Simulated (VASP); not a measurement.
# InP (P1) in VASP: a series of runs

The runs below take InP through single point, with LDA.

All numbers are computed with VASP 6.6.1; they aren't measurements. Logs are shortened: lines on timing, memory, paths and dates and some standing lists are left out, and cuts for length are marked.

**1. The cell of the first run**

The typed cell holds 2 atoms: a = 4.260 Å, b = 4.088 Å, c = 4.213 Å, α = 58.55°, β = 58.05°, γ = 59.84°.

**2. Single point, LDA**

INCAR

```
ALGO = Normal
EDIFF = 1E-6
ENCUT = 520
GGA = CA
ISIF = 2
ISMEAR = 0
LASPH = T
LCHARG = F
LREAL = F
LWAVE = F
NBANDS = 16
NELM = 80
PREC = Accurate
SIGMA = 0.01
```

KPOINTS

```
k-points
0
Gamma
  4 4 4
```

POSCAR

```
InP
1.0
    0.0081000000      3.0755200000      2.9481400000
    2.9108200000      0.0869400000      2.8693000000
    2.9355600000      3.0214200000      0.0622000000
In P
1 1
Direct
    0.9929800000      0.0345700000      0.9994200000
    0.2136319207      0.2711746792      0.2858387294
```

Potentials or basis: VASP PAW LDA potentials, release 64 (In_d, P).

Started as:

```console
$ cat potpaw_LDA.64/In_d/POTCAR potpaw_LDA.64/P/POTCAR > POTCAR
$ mpirun -np 1 vasp_std > vasp.out
```

OUTCAR:

```text
EDIFF = 1E-6
   ENCUT = 520
   GGA = CA
   ISIF = 2
   ISMEAR = 0
   LASPH = T
   LREAL = F
   NELM = 80
   PREC = Accurate

 ion  position               nearest neighbor table
   1  0.993  0.035  0.999-   2 2.40   2 2.53   2 2.57   2 2.68
   2  0.214  0.271  0.286-   1 2.40   1 2.53   1 2.57   1 2.68

  LATTYP: Found a triclinic cell.
 ALAT       =     4.1669664698
 B/A-ratio  =     0.9866063018
 C/A-ratio  =     0.9810954962
 COS(alpha) =     0.0140402996
 COS(beta)  =     0.4674543465
 COS(gamma) =     0.5187544333

  Lattice vectors:

 A1 = (   2.9027200000,  -2.9885800000,  -0.0788400000)
 A2 = (   2.9274600000,  -0.0541000000,  -2.8859400000)
 A3 = (   2.9108200000,   0.0869400000,   2.8693000000)

Analysis of symmetry for initial positions (statically):
=====================================================================
 Subroutine PRICEL returns:
 Original cell was already a primitive cell.

 Routine SETGRP: Setting up the symmetry group for a
 triclinic supercell.

 Subroutine GETGRP returns: Found  1 space group operations
 (whereof  1 operations were pure point group operations)
 out of a pool of  2 trial point group operations.

The static configuration has the point symmetry C_1 .

Analysis of symmetry for dynamics (positions and initial velocities):
=====================================================================
 Subroutine PRICEL returns:
 Original cell was already a primitive cell.

 Routine SETGRP: Setting up the symmetry group for a
 triclinic supercell.

 Subroutine GETGRP returns: Found  1 space group operations
 (whereof  1 operations were pure point group operations)
 out of a pool of  2 trial point group operations.

The dynamic configuration has the point symmetry C_1 .

 Subroutine INISYM returns: Found  1 space group operations
 (whereof  1 operations are pure point group operations),
 and found     1 'primitive' translations

----------------------------------------------------------------------------------------

                                     Primitive cell

  volume of cell :      50.4540

  direct lattice vectors                    reciprocal lattice vectors
     0.008100000  3.075520000  2.948140000    -0.171719787  0.163355667  0.169254957
     2.910820000  0.086940000  2.869300000     0.172756753 -0.171521295  0.178457551
     2.935560000  3.021420000  0.062200000     0.169823516  0.169625024 -0.177420585

[... 81 lines left out ...]
   ENCUT  =  520.0 eV  38.22 Ry    6.18 a.u.   7.92  7.60  7.83*2*pi/ulx,y,z
   NELM   =     80;   NELMIN=  2; NELMDL= -5     # of ELM steps
   EDIFF  = 0.1E-05   stopping-criterion for ELM
   LREAL  =      F    real-space projection
   EDIFFG = 0.1E-04   stopping-criterion for IOM
   NSW    =      0    number of steps for IOM
   IBRION =     -1    ionic relax: 0-MD 1-quasi-New 2-CG
   NFREE  =      0    steps in history (QN), initial steepest desc. (CG)
   ISIF   =      2    stress and relaxation
   ISYM   =      2    0-nonsym 1-usesym 2-fastsym
   POTIM  = 0.5000    time-step for ionic-motion
   TEBEG  =    0.0;   TEEND  =   0.0 temperature during run
   PSTRESS=    0.0 pullay stress
   NELECT =      18.0000    total number of electrons
   NUPDOWN=      -1.0000    fix difference up-down
   EMIN   =  10.00;   EMAX   =-10.00  energy-range for DOS
   EFERMI =   0.00;   METHOD = LEGACY
   ISMEAR =     0;   SIGMA  =   0.01  broadening in eV -4-tet -1-fermi 0-gaus
   EFERMI_NEDOS =   21; number of points for ismear=-14 and -15
   IALGO  =     38    algorithm
   IMIX   =      4    mixing-type and parameters
     AMIX     =   0.40;   BMIX     =  1.00
     AMIX_MAG =   1.60;   BMIX_MAG =  1.00
  volume/ion in A,a.u.               =      25.23       170.24
  Fermi-wavevector in a.u.,A,eV,Ry     =   1.161093  2.194148 18.342524  1.348137
  Thomas-Fermi vector in A             =   2.297669
   LORBIT       =      0    0 simple, 1 ext, 2 COOP (PROOUT), +10 PAW based schemes
   GGA     = CA    functional components
   LHFCALC =     F    Hartree Fock is set to
   AEXX    =    0.0000 exact exchange contribution
   IVDW    =     0    specifies the selected vdW correction
   LEPSILON=     F    determine dielectric tensor
   LRPA    =     F    only Hartree local field effects (RPA)
 non-spin polarized calculation
 Gauss-broadening in eV      SIGMA  =   0.01
  energy-cutoff  :      520.00
  volume of cell :       50.45
 maximum number of plane-waves:      1370
   NGX = 15   NGY = 15   NGZ = 15

 number of electron      17.9999999 magnetization

 Free energy of the ion-electron system (eV)
  ---------------------------------------------------
  ext. energy  EPLUGINS =         0.00000000
  ---------------------------------------------------
  free energy    TOTEN  =        -9.42063777 eV

  energy without entropy =       -9.42063777  energy(sigma->0) =       -9.42063777

 E-fermi :   5.2697     XC(G=0):  -9.5889

 val. band max:        5.1818859252   @ k =   0.0000   0.0000   0.0000
 cond. band min:       5.5084699785   @ k =   0.0000   0.0000   0.0000
 fundamental gap:      0.3265840533
 Fermi energy:         5.2696872718

 k-point     1 :       0.0000    0.0000    0.0000
  band No.  band energies     occupation
      1      -9.3179      2.00000
      2      -9.2343      2.00000
      3      -9.2247      2.00000
      4      -9.0931      2.00000
      5      -9.0906      2.00000
      6      -6.5002      2.00000
[... 433 lines left out ...]
      3      -9.1671      2.00000
      4      -9.1018      2.00000
      5      -9.0745      2.00000
      6      -4.4783      2.00000
[... 8 lines left out ...]
     15      15.9694      0.00000
     16      16.5878      0.00000

 [... further k-points ...]

------------------------ aborting loop because EDIFF is reached ----------------------------------------

  FORCE on cell =-STRESS in cart. coord.  units (eV):
  Direction    XX          YY          ZZ          XY          YZ          ZX
  --------------------------------------------------------------------------------------
  -------------------------------------------------------------------------------------
  Total        0.0004121     -0.3425715      0.1058859      0.7476769     -1.4973868     -0.3681537
  in kB        0.0130859    -10.8784255      3.3624294     23.7426278    -47.5498165    -11.6907937
  external PRESSURE =      -2.5009701 kB  Pullay stress =       0.0000000 kB

 VOLUME and BASIS-vectors are now :
 -----------------------------------------------------------------------------
  energy-cutoff  :      520.00
  volume of cell :       50.45
      direct lattice vectors                 reciprocal lattice vectors
     0.008100000  3.075520000  2.948140000    -0.171719787  0.163355667  0.169254957
     2.910820000  0.086940000  2.869300000     0.172756753 -0.171521295  0.178457551
     2.935560000  3.021420000  0.062200000     0.169823516  0.169625024 -0.177420585

 POSITION                                       TOTAL-FORCE (eV/Angst)
 -----------------------------------------------------------------------------------
      3.04253      6.07660      3.08880         0.938025      0.444339     -0.915287
      1.63017      1.54424      1.42568        -0.938025     -0.444339      0.915287
 -----------------------------------------------------------------------------------
    total drift:                                0.000057      0.000060     -0.000031

  FREE ENERGIE OF THE ION-ELECTRON SYSTEM (eV)
  ---------------------------------------------------
  free  energy   TOTEN  =        -9.4206377700 eV

  energy  without entropy=       -9.4206377700  energy(sigma->0) =       -9.42063777
```

It took 37 s on 1 thread of Intel Xeon 8259CL, shared host; peak memory 0.17 GiB.

What came out:

```
Free energy            : -9.4206 eV
Pressure               : -0.3 GPa
Largest force          : 1.384 eV/Å
Band gap on the k mesh : 0.33 eV
```

Forces in eV/Å, atoms in the order of the input:
```
In   0.938  0.444 -0.915
P   -0.938 -0.444  0.915
```

Levels at points of the mesh, in eV from the valence-band top:
| k point | band 7 | band 8 | band 9 | band 10 | band 11 | band 12 |
| --- | --- | --- | --- | --- | --- | --- |
| (0.00, 0.00, 0.00) | -0.51 | -0.04 | 0.00 | 0.33 | 3.42 | 3.83 |
| (0.50, 0.00, 0.00) | -5.67 | -1.40 | -0.74 | 1.06 | 4.26 | 4.75 |
| (0.00, 0.50, 0.00) | -5.90 | -1.62 | -0.90 | 0.82 | 3.87 | 4.90 |
| (0.50, 0.50, 0.00) | -5.91 | -2.77 | -2.46 | 1.11 | 1.94 | 8.56 |
| (0.00, 0.00, 0.50) | -6.38 | -1.23 | -1.18 | 1.24 | 4.26 | 5.00 |
| (0.50, 0.00, 0.50) | -6.22 | -2.35 | -2.34 | 1.51 | 2.15 | 8.33 |
| (0.00, 0.50, 0.50) | -5.98 | -2.67 | -2.37 | 1.35 | 1.93 | 8.72 |
| (0.50, 0.50, 0.50) | -6.04 | -1.25 | -0.79 | 1.33 | 4.06 | 5.27 |

Caveat: the k points lie up to 0.47 Å⁻¹ apart; spin-orbit coupling is left out, which moves the levels of the heavy elements; forces of over 1 eV/Å act on the atoms, so gaps and moduli don't describe the material at rest. A k mesh can miss the band edges.

**3. Single point, LDA**

This run uses another cell than the first one, of 25.35 Å³/atom.

INCAR

```
  PREC = Accurate
  ENCUT = 520
  EDIFF = 1E-6
  ISMEAR = 0
  SIGMA = 0.01
  LREAL = F
  LASPH = T
  NELM = 100
  ALGO = Normal
  ISIF = 2
  LWAVE = F
  LCHARG = F
  NBANDS = 16
```

KPOINTS

```
Automatic mesh
0
Gamma
  4 4 4
```

POSCAR

```
InP
1.0
    0.0081134776      3.0806373472      2.9530454001
    2.9156633034      0.0870846592      2.8740742185
    2.9404444682      3.0264473304      0.0623034944
In P
1 1
Direct
    0.9929800000      0.0345700000      0.9994200000
    0.2163400000      0.2740300000      0.2830000000
```

Potentials or basis: VASP PAW LDA potentials, release 64 (In_d, P).

Started as:

```console
$ cat potpaw_LDA.64/In_d/POTCAR potpaw_LDA.64/P/POTCAR > POTCAR
$ mpirun -np 1 vasp_std > vasp.out
```

Run time: 30 s. Hardware: 1 thread of Intel Xeon 8259CL, shared host; peak memory 0.17 GiB.

Results (log left out):

```yaml
Free_energy: -9.4336 eV
Pressure: -0.7 GPa
Largest_force: 1.263 eV/Å
Band_gap_on_the_k_mesh: 0.32 eV
```

Forces on the atoms (eV/Å):
```
In   0.910  0.389 -0.784
P   -0.910 -0.389  0.784
```

Stress tensor (GPa, compression positive):
```
-0.44  1.92 -0.99
 1.92 -1.54 -4.64
-0.99 -4.64  0.03
```

Levels at points of the mesh, in eV from the valence-band top:
```csv
k point,band 5,band 6,band 7,band 8,band 9,band 10,band 11,band 12,band 13,band 14
"(0.00, 0.00, 0.00)",-14.24,-11.63,-0.46,-0.02,0.00,0.32,3.45,3.84,4.25,8.05
"(0.50, 0.00, 0.00)",-14.22,-10.08,-5.65,-1.35,-0.73,1.09,4.29,4.78,6.66,9.03
"(0.00, 0.50, 0.00)",-14.22,-9.79,-5.88,-1.56,-0.90,0.85,3.92,4.90,6.67,9.04
"(0.50, 0.50, 0.00)",-14.20,-9.17,-5.87,-2.71,-2.43,1.17,1.94,8.56,9.20,9.51
"(0.00, 0.00, 0.50)",-14.22,-9.74,-6.31,-1.18,-1.16,1.23,4.29,4.99,6.81,8.87
"(0.50, 0.00, 0.50)",-14.21,-9.33,-6.17,-2.32,-2.31,1.54,2.17,8.33,9.19,9.50
"(0.00, 0.50, 0.50)",-14.20,-9.27,-5.93,-2.63,-2.34,1.38,1.96,8.72,9.03,9.31
"(0.50, 0.50, 0.50)",-14.22,-10.03,-5.96,-1.21,-0.78,1.33,4.10,5.23,6.71,8.93
```

Caveat: the k points lie up to 0.47 Å⁻¹ apart; spin-orbit coupling is left out, which moves the levels of the heavy elements; forces of over 1 eV/Å act on the atoms, so gaps and moduli don't describe the material at rest.

**4. Single point, LDA**

This run uses another cell than the first one, of 25.10 Å³/atom.

INCAR

```
  ALGO = Normal
  EDIFF = 1E-7
  ENCUT = 520
  ISIF = 2
  ISMEAR = 0
  LASPH = T
  LCHARG = F
  LREAL = F
  LWAVE = F
  NBANDS = 16
  NELM = 100
  PREC = Accurate
  SIGMA = 0.01
```

KPOINTS

```
k-points
0
Gamma
  4 4 4
```

POSCAR

```
InP
1.0
    0.0080864774      3.0703855664      2.9432182212
    2.9059605252      0.0867948578      2.8645098408
    2.9306592229      3.0163758838      0.0620961601
In P
1 1
Direct
    0.9929800000      0.0345700000      0.9994200000
    0.2163400000      0.2740300000      0.2830000000
```

Started as:

```console
$ cat potpaw_LDA.64/In_d/POTCAR potpaw_LDA.64/P/POTCAR > POTCAR
$ mpirun -np 1 vasp_std > vasp.out
```

It took 33 s on 1 thread of Intel Xeon 8259CL, shared host; peak memory 0.17 GiB.

Results (log left out):

```yaml
Free_energy: -9.4344 eV
Pressure: 0.0 GPa
Largest_force: 1.299 eV/Å
Band_gap_on_the_k_mesh: 0.37 eV
```

Forces on the atoms (eV/Å):
```
In   0.943  0.398 -0.800
P   -0.943 -0.398  0.800
```

Stress tensor (GPa, compression positive):
```
 0.23  2.05 -1.02
 2.05 -0.85 -4.86
-1.02 -4.86  0.68
```

Levels at points of the mesh, in eV from the valence-band top:
```
           k point  band 7  band 8  band 9  band 10  band 11  band 12
(0.00, 0.00, 0.00)   -0.46   -0.03    0.00     0.37     3.44     3.84
(0.50, 0.00, 0.00)   -5.71   -1.37   -0.75     1.11     4.29     4.78
(0.00, 0.50, 0.00)   -5.94   -1.58   -0.92     0.86     3.92     4.90
(0.50, 0.50, 0.00)   -5.92   -2.75   -2.47     1.16     1.93     8.62
(0.00, 0.00, 0.50)   -6.36   -1.20   -1.19     1.25     4.28     4.99
(0.50, 0.00, 0.50)   -6.22   -2.35   -2.34     1.52     2.17     8.38
(0.00, 0.50, 0.50)   -5.98   -2.68   -2.37     1.36     1.95     8.78
(0.50, 0.50, 0.50)   -6.02   -1.22   -0.80     1.35     4.10     5.23
```

Caveat: the k points lie up to 0.47 Å⁻¹ apart; spin-orbit coupling is left out, which moves the levels of the heavy elements; forces of over 1 eV/Å act on the atoms, so gaps and moduli don't describe the material at rest. A k mesh can miss the band edges.

**5. The runs side by side**

| cell | gap on the mesh (eV) | pressure (GPa) | largest force (eV/Å) |
| --- | --- | --- | --- |
| a = 4.260, b = 4.088, c = 4.213 Å, angles 58.6, 58.0, 59.8°, 2 atoms, atomic positions A | 0.33 | -0.3 | 1.38 |
| a = 4.267, b = 4.095, c = 4.220 Å, angles 58.6, 58.0, 59.8°, 2 atoms, atomic positions B | 0.32 | -0.7 | 1.26 |
| a = 4.253, b = 4.081, c = 4.206 Å, angles 58.6, 58.0, 59.8°, 2 atoms, atomic positions B | 0.37 | 0.0 | 1.30 |

Alike in all rows: task single point; level LDA; potentials or basis VASP PAW LDA potentials, release 64 (In_d, P); no spin polarisation; k mesh 4 × 4 × 4; cutoff (eV) 520; smearing gaussian 0.01 eV.

Caveats: all runs use coarse meshes; spin-orbit coupling is left out, which moves the levels of the heavy elements; forces of over 1 eV/Å act on the atoms, so gaps and moduli don't describe the material at rest.

Total energies depend on the potentials used, so only differences within one code and one set of settings carry meaning.
